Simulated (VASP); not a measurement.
# Ga4AsP3 (P-43m) in VASP: settings compared, part 2 of 2

VASP 6.6.1. The steps go on from the part before.

## (5) Relaxation of cell and atoms, PBE

This run uses another cell than the first one, of 18.39 Å³/atom.

File INCAR:

```
SYSTEM = Ga4AsP3
  PREC = Accurate
  ENCUT = 600
  EDIFF = 1E-6
  ISMEAR = -1
  SIGMA = 0.02
  LREAL = .False.
  LASPH = .True.
  NELM = 60
  ALGO = Normal
  ISIF = 3
  LWAVE = .False.
  LCHARG = .False.
  GGA = PE
  IBRION = 2
  NSW = 80
  EDIFFG = -0.005
```

File KPOINTS:

```
regular mesh
0
Gamma
  4 4 4
  0 0 0
```

File POSCAR:

```
Ga4AsP3
1.0
    5.2793485965      0.0000000000      0.0000000000
    0.0000000000      5.2793485965      0.0000000000
    0.0000000000      0.0000000000      5.2793485965
P Ga As
3 4 1
Direct
    0.5000000000      0.0000000000      0.0000000000
    0.0000000000      0.5000000000      0.0000000000
    0.0000000000      0.0000000000      0.5000000000
    0.2500000000      0.7500000000      0.7500000000
    0.7500000000      0.2500000000      0.7500000000
    0.7500000000      0.7500000000      0.2500000000
    0.2500000000      0.2500000000      0.2500000000
    0.5000000000      0.5000000000      0.5000000000
```

Run with:

```console
cat potpaw_PBE.64/P/POTCAR potpaw_PBE.64/Ga_d/POTCAR potpaw_PBE.64/As/POTCAR > POTCAR
mpirun -np 1 vasp_std > vasp.out
```

It took 4.4 min on 1 thread of AMD EPYC 9R45 (Zen 5), shared host; peak memory 0.28 GiB.

It converged, with:

```
Free energy                           : -35.5831 eV
Relaxed volume                        : 21.55 Å³/atom
Relaxed cell                          : a = 5.566 Å, b = 5.566 Å, c = 5.566 Å, α = 90.00°, β = 90.00°, γ = 90.00°
Space group after relaxing (to 0.1 Å) : P-43m (No. 215)
Energy gained by relaxing             : 149.4 meV/atom
Ionic steps                           : 12
Pressure after relaxing               : 0.0 GPa
Band gap on the k mesh                : 1.15 eV
```

Step by step:
```
step  energy change (eV)  largest force (eV/Å)  pressure (GPa)  volume (Å³)
   1              0.0000                0.9503           16.49       147.14
   2             -0.8087                0.0927           -5.92       191.24
   3             -1.1899                0.1898           -0.19       172.80
   4             -1.1897                0.2008            0.41       172.26
   5             -1.1939                0.0874            0.14       172.05
   6             -1.1947                0.0329            0.22       171.95
   7             -1.1948                0.0113            0.19       171.91
   8             -1.1949                0.0162           -0.38       172.60
   9             -1.1950                0.0134            0.09       172.36
  10             -1.1950                0.0165           -0.05       172.40
  11             -1.1950                0.0137            0.03       172.39
  12             -1.1950                0.0043           -0.03       172.40
```

Final structure:
```xyz
8
Lattice="5.5656 0.0000 0.0000 0.0000 5.5656 0.0000 0.0000 0.0000 5.5656" Properties=species:S:1:pos:R:3 pbc="T T T"
P     2.7828    0.0000    0.0000
P     0.0000    2.7828    0.0000
P     0.0000    0.0000    2.7828
Ga    1.3665    4.1992    4.1992
Ga    4.1992    1.3665    4.1992
Ga    4.1992    4.1992    1.3665
Ga    1.3665    1.3665    1.3665
As    2.7828    2.7828    2.7828
```

Levels at points of the mesh, in eV from the valence-band top:
| k point | band 32 | band 33 | band 34 | band 35 | band 36 | band 37 | band 38 | band 39 | band 40 | band 41 |
| --- | --- | --- | --- | --- | --- | --- | --- | --- | --- | --- |
| (0.00, 0.00, 0.00) | -2.53 | -2.53 | 0.00 | 0.00 | 0.00 | 1.15 | 1.44 | 1.78 | 1.78 | 1.78 |
| (0.50, 0.00, 0.00) | -3.18 | -1.75 | -1.75 | -1.48 | -1.48 | 2.03 | 2.24 | 3.41 | 3.55 | 4.61 |
| (0.50, 0.50, 0.00) | -3.14 | -1.38 | -1.24 | -1.02 | -1.02 | 2.84 | 2.84 | 3.01 | 3.18 | 5.43 |
| (0.50, 0.50, 0.50) | -1.18 | -1.18 | -0.85 | -0.85 | -0.85 | 1.36 | 1.38 | 1.38 | 1.38 | 4.54 |

Caveat: the volume moved by over 15 % at a fixed basis, so the end points are rough. A k mesh can miss the band edges.

## (6) Single point, r2SCAN

This run uses another cell than the first one, of 20.84 Å³/atom.

File POSCAR:

```
Ga4AsP3
1.0
    5.5040447875      0.0000000000      0.0000000000
    0.0000000000      5.5040447875      0.0000000000
    0.0000000000      0.0000000000      5.5040447875
P Ga As
3 4 1
Direct
    0.5000000000      0.0000000000      0.0000000000
    0.0000000000      0.5000000000      0.0000000000
    0.0000000000      0.0000000000      0.5000000000
    0.2458135314      0.7541864686      0.7541864686
    0.7541864686      0.2458135314      0.7541864686
    0.7541864686      0.7541864686      0.2458135314
    0.2458135314      0.2458135314      0.2458135314
    0.5000000000      0.5000000000      0.5000000000
```

File INCAR.step1:

```
SYSTEM = Ga4AsP3
ALGO = Normal ; EDIFF = 1E-4
ENCUT = 520 ; GGA = PE
ISMEAR = 0 ; LASPH = .TRUE.
LCHARG = .FALSE. ; LREAL = .FALSE.
LWAVE = .TRUE. ; NBANDS = 46
NELM = 80 ; PREC = Accurate
SIGMA = 0.01
```

File INCAR.step2:

```
SYSTEM = Ga4AsP3
ALGO = Normal ; EDIFF = 1E-6
ENCUT = 520 ; ISIF = 2
ISMEAR = 0 ; ISTART = 1
LASPH = .TRUE. ; LCHARG = .FALSE.
LMIXTAU = .TRUE. ; LREAL = .FALSE.
LWAVE = .FALSE. ; METAGGA = R2SCAN
NBANDS = 46 ; NELM = 80
PREC = Accurate ; SIGMA = 0.01
```

File KPOINTS:

```
k-points
0
G
  6 6 6
  0 0 0
```

Potentials or basis: VASP PAW PBE potentials, release 64 (P, Ga_d, As).

Run with:

```console
cat potpaw_PBE.64/P/POTCAR potpaw_PBE.64/Ga_d/POTCAR potpaw_PBE.64/As/POTCAR > POTCAR
cp INCAR.step1 INCAR
mpirun -np 1 vasp_std > vasp.out
cp INCAR.step2 INCAR
mpirun -np 1 vasp_std > vasp.out
```

OUTCAR:

```text
SYSTEM = Ga4AsP3
   EDIFF = 1E-6
   ENCUT = 520
   ISIF = 2
   ISMEAR = 0
   ISTART = 1
   LASPH = .TRUE.
   LREAL = .FALSE.
   METAGGA = R2SCAN
   NELM = 80
   PREC = Accurate

 ion  position               nearest neighbor table
   1  0.500  0.000  0.000-   4 2.37   5 2.37   6 2.37   7 2.37
   2  0.000  0.500  0.000-   4 2.37   5 2.37   6 2.37   7 2.37
   3  0.000  0.000  0.500-   4 2.37   5 2.37   6 2.37   7 2.37
   4  0.246  0.754  0.754-   1 2.37   2 2.37   3 2.37   8 2.42
   5  0.754  0.246  0.754-   1 2.37   2 2.37   3 2.37   8 2.42
   6  0.754  0.754  0.246-   1 2.37   2 2.37   3 2.37   8 2.42
   7  0.246  0.246  0.246-   1 2.37   2 2.37   3 2.37   8 2.42
   8  0.500  0.500  0.500-   4 2.42   5 2.42   6 2.42   7 2.42

  LATTYP: Found a simple cubic cell.
 ALAT       =     5.5040447875

  Lattice vectors:

 A1 = (   5.5040447875,   0.0000000000,   0.0000000000)
 A2 = (   0.0000000000,   5.5040447875,   0.0000000000)
 A3 = (   0.0000000000,   0.0000000000,   5.5040447875)

Analysis of symmetry for initial positions (statically):
=====================================================================
 Subroutine PRICEL returns:
 Original cell was already a primitive cell.

 Routine SETGRP: Setting up the symmetry group for a
 simple cubic supercell.

 Subroutine GETGRP returns: Found 24 space group operations
 (whereof 24 operations were pure point group operations)
 out of a pool of 48 trial point group operations.

The static configuration has the point symmetry T_d .

Analysis of symmetry for dynamics (positions and initial velocities):
=====================================================================
 Subroutine PRICEL returns:
 Original cell was already a primitive cell.

 Routine SETGRP: Setting up the symmetry group for a
 simple cubic supercell.

 Subroutine GETGRP returns: Found 24 space group operations
 (whereof 24 operations were pure point group operations)
 out of a pool of 48 trial point group operations.

The dynamic configuration has the point symmetry T_d .

[... 131 lines left out ...]
   LHFCALC =     F    Hartree Fock is set to
   AEXX    =    0.0000 exact exchange contribution
   IVDW    =     0    specifies the selected vdW correction
   LEPSILON=     F    determine dielectric tensor
   LRPA    =     F    only Hartree local field effects (RPA)
 non-spin polarized calculation
 Gauss-broadening in eV      SIGMA  =   0.01
  energy-cutoff  :      520.00
  volume of cell :      166.74
 maximum number of plane-waves:      4525
 NGX is ok and might be reduce to    42
   NGX = 21   NGY = 21   NGZ = 21

 number of electron      72.0000068 magnetization

 Free energy of the ion-electron system (eV)
  ---------------------------------------------------
  ext. energy  EPLUGINS =         0.00000000
  ---------------------------------------------------
  free energy    TOTEN  =       -91.39848035 eV

  energy without entropy =      -91.39848035  energy(sigma->0) =      -91.39848035

 E-fermi :   4.3133     XC(G=0): -10.4682

 val. band max:        4.2517761329   @ k =   0.0000   0.0000   0.0000
 cond. band min:       5.8307457639   @ k =   0.0000   0.0000   0.0000
 fundamental gap:      1.5789696310
 Fermi energy:         4.3133497390

 k-point     1 :       0.0000    0.0000    0.0000
  band No.  band energies     occupation
      1     -10.9501      2.00000
      2     -10.9369      2.00000
      3     -10.9369      2.00000
      4     -10.8137      2.00000
      5     -10.8137      2.00000
      6     -10.8137      2.00000
[... 969 lines left out ...]
     45       9.2791      0.00000
     46       9.2791      0.00000

------------------------ aborting loop because EDIFF is reached ----------------------------------------

  FORCE on cell =-STRESS in cart. coord.  units (eV):
  Direction    XX          YY          ZZ          XY          YZ          ZX
  --------------------------------------------------------------------------------------
  -------------------------------------------------------------------------------------
  Total        0.0085048      0.0085048      0.0085048      0.0000000     -0.0000000      0.0000000
  in kB        0.0817198      0.0817198      0.0817198      0.0000000     -0.0000000      0.0000000
  external PRESSURE =       0.0817198 kB  Pullay stress =       0.0000000 kB

 VOLUME and BASIS-vectors are now :
 -----------------------------------------------------------------------------
  energy-cutoff  :      520.00
  volume of cell :      166.74
      direct lattice vectors                 reciprocal lattice vectors
     5.504044787  0.000000000  0.000000000     0.181684568  0.000000000  0.000000000
     0.000000000  5.504044787  0.000000000     0.000000000  0.181684568  0.000000000
     0.000000000  0.000000000  5.504044787     0.000000000  0.000000000  0.181684568

 POSITION                                       TOTAL-FORCE (eV/Angst)
 -----------------------------------------------------------------------------------
      2.75202      0.00000      0.00000         0.000000      0.000000     -0.000000
      0.00000      2.75202      0.00000         0.000000      0.000000     -0.000000
      0.00000      0.00000      2.75202         0.000000      0.000000     -0.000000
      1.35297      4.15108      4.15108         0.001826     -0.001826     -0.001826
      4.15108      1.35297      4.15108        -0.001826      0.001826     -0.001826
      4.15108      4.15108      1.35297        -0.001826     -0.001826      0.001826
      1.35297      1.35297      1.35297         0.001826      0.001826      0.001826
      2.75202      2.75202      2.75202         0.000000      0.000000     -0.000000
 -----------------------------------------------------------------------------------
    total drift:                                0.000001      0.000001      0.000000

  FREE ENERGIE OF THE ION-ELECTRON SYSTEM (eV)
  ---------------------------------------------------
  free  energy   TOTEN  =       -91.3984803528 eV

  energy  without entropy=      -91.3984803528  energy(sigma->0) =      -91.39848035
```

OSZICAR.step1:

```text
N       E                     dE             d eps       ncg     rms          rms(c)
DAV:   1     0.649884656623E+03    0.64988E+03   -0.32944E+04  1998   0.233E+03
DAV:   2     0.703168585494E+02   -0.57957E+03   -0.55701E+03  1944   0.616E+02
DAV:   3    -0.304487842696E+02   -0.10077E+03   -0.98214E+02  2152   0.174E+02
DAV:   4    -0.363321388436E+02   -0.58834E+01   -0.58459E+01  2314   0.430E+01
DAV:   5    -0.365121477929E+02   -0.18001E+00   -0.17981E+00  2418   0.740E+00    0.793E+00
DAV:   6    -0.356383765092E+02    0.87377E+00   -0.16797E+00  2720   0.137E+01    0.476E+00
DAV:   7    -0.355528486532E+02    0.85528E-01   -0.80073E-01  2088   0.348E+00    0.198E+00
DAV:   8    -0.355570397352E+02   -0.41911E-02   -0.15436E-01  2400   0.400E+00    0.271E-01
DAV:   9    -0.355552543060E+02    0.17854E-02   -0.25714E-02  2482   0.214E+00    0.940E-02
DAV:  10    -0.355557271362E+02   -0.47283E-03   -0.35590E-03  2182   0.380E-01    0.562E-02
DAV:  11    -0.355560245553E+02   -0.29742E-03   -0.59147E-04  2150   0.109E-01    0.310E-02
DAV:  12    -0.355560423266E+02   -0.17771E-04   -0.36626E-05  1178   0.379E-02
   1 F= -.35556042E+02 E0= -.35556042E+02  d E =-.523769E-42
```

Wall time 5.3 min (1 thread of AMD EPYC 9R45 (Zen 5), shared host); peak memory 0.33 GiB.

What came out:

| Quantity | Value |
| --- | --- |
| Free energy | -91.3985 eV |
| Pressure | 0.0 GPa |
| Largest force | 0.003 eV/Å |
| Band gap on the k mesh | 1.58 eV |

Forces in eV/Å, atoms in the order of the input:
```
P    0.000  0.000  0.000
P    0.000  0.000  0.000
P    0.000  0.000  0.000
Ga   0.002 -0.002 -0.002
Ga  -0.002  0.002 -0.002
Ga  -0.002 -0.002  0.002
Ga   0.002  0.002  0.002
As   0.000  0.000  0.000
```

Caveat: the PAW data sets were made with another functional, which shifts forces and pressure a little. A k mesh can miss the band edges.

## (7) Overview

| task | level | cell | k mesh | cutoff (eV) | smearing | gap on the mesh (eV) | pressure (GPa) | largest force (eV/Å) |
| --- | --- | --- | --- | --- | --- | --- | --- | --- |
| single point | PBE | a = 5.564 Å, 8 atoms, atomic positions A | 4 × 4 × 4 | 520 | fermi-dirac 0.02 eV | 1.16 | 0.0 | 0.01 |
| single point | r2SCAN | a = 5.504 Å, 8 atoms, atomic positions B | 4 × 4 × 4 | 520 | fermi-dirac 0.02 eV | 1.58 | 0.0 | - |
| single point | PBE | a = 5.504 Å, 8 atoms, atomic positions B | 6 × 6 × 6 | 520 | fermi-dirac 0.02 eV | 1.30 | 2.6 | 0.07 |
| relaxation of cell and atoms | PBE | relaxed from a = 5.279 Å, 8 atoms, atomic positions C | 4 × 4 × 4 | 600 | fermi-dirac 0.02 eV | 1.15 | 0.0 | - |
| single point | r2SCAN | a = 5.504 Å, 8 atoms, atomic positions B | 6 × 6 × 6 | 520 | gaussian 0.01 eV | 1.58 | 0.0 | - |

Alike in all rows: potentials or basis VASP PAW PBE potentials, release 64 (P, Ga_d, As); no spin polarisation.

Caveats: the PAW data sets were made with another functional, which shifts forces and pressure a little (at least some runs); the volume moved by over 15 % at a fixed basis, so the end points are rough (at least some runs).

Total energies depend on the potentials used, so only differences within one code and one set of settings carry meaning.
